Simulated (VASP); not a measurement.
Wanted: the native input for a VASP 6.6.1 run.

```
Task                   : single point
Functional             : PBE
Potentials or basis    : VASP PAW PBE potentials, release 64 (Eu, O)
Cutoff                 : 600 eV
k mesh                 : 12 × 12 × 12
Occupations            : gaussian, width 0.05 eV
Spin                   : no spin polarisation
Dipole correction      : no
Further INCAR settings : ALGO = Normal; EDIFF = 1e-06; NBANDS = 18
```

The structure of EuO lies in POSCAR:

```
EuO
1.0
    0.0000000000      2.5302957811      2.5302957811
    2.5302957811      0.0000000000      2.5302957811
    2.5302957811      2.5302957811      0.0000000000
Eu O
1 1
Direct
    0.0000000000      0.0000000000      0.0000000000
    0.5000000000      0.5000000000      0.5000000000
```

One way to write it, as run:

INCAR

```
SYSTEM = EuO
ALGO = Normal
EDIFF = 1E-6
ENCUT = 600
GGA = PE
GGA_COMPAT = .False.
ISIF = 2
ISMEAR = 0
LASPH = .True.
LCHARG = .False.
LMAXMIX = 6
LREAL = .False.
LWAVE = .False.
NBANDS = 18
NELM = 200
PREC = Accurate
SIGMA = 0.05
```

KPOINTS

```
k-points
0
Gamma
  12 12 12
  0 0 0
```

Potentials or basis: VASP PAW PBE potentials, release 64 (Eu, O).

The run is started by

```bash
$ cat potpaw_PBE.64/Eu/POTCAR potpaw_PBE.64/O/POTCAR > POTCAR
$ mpirun -np 1 vasp_std > vasp.out
```

It gave:

```
Pressure               : -13.3 GPa
Band gap on the k mesh : zero (an odd number of electrons rules out a gap without spin polarisation)
```

Caveat: the cell stands under tension; spin-orbit coupling is left out, which moves the levels of the heavy elements; an odd number of electrons without spin polarisation forces a metal; a magnetic or distorted state may lie lower; the run has no spin polarisation; semilocal functionals describe open f shells poorly, which spoils levels, moments and volumes.

It took 3.9 min on 1 thread of Intel(R) Xeon(R) Platinum 8375C CPU @ 2.90GHz (Ice Lake) (shared host), peak memory 0.22 GiB.
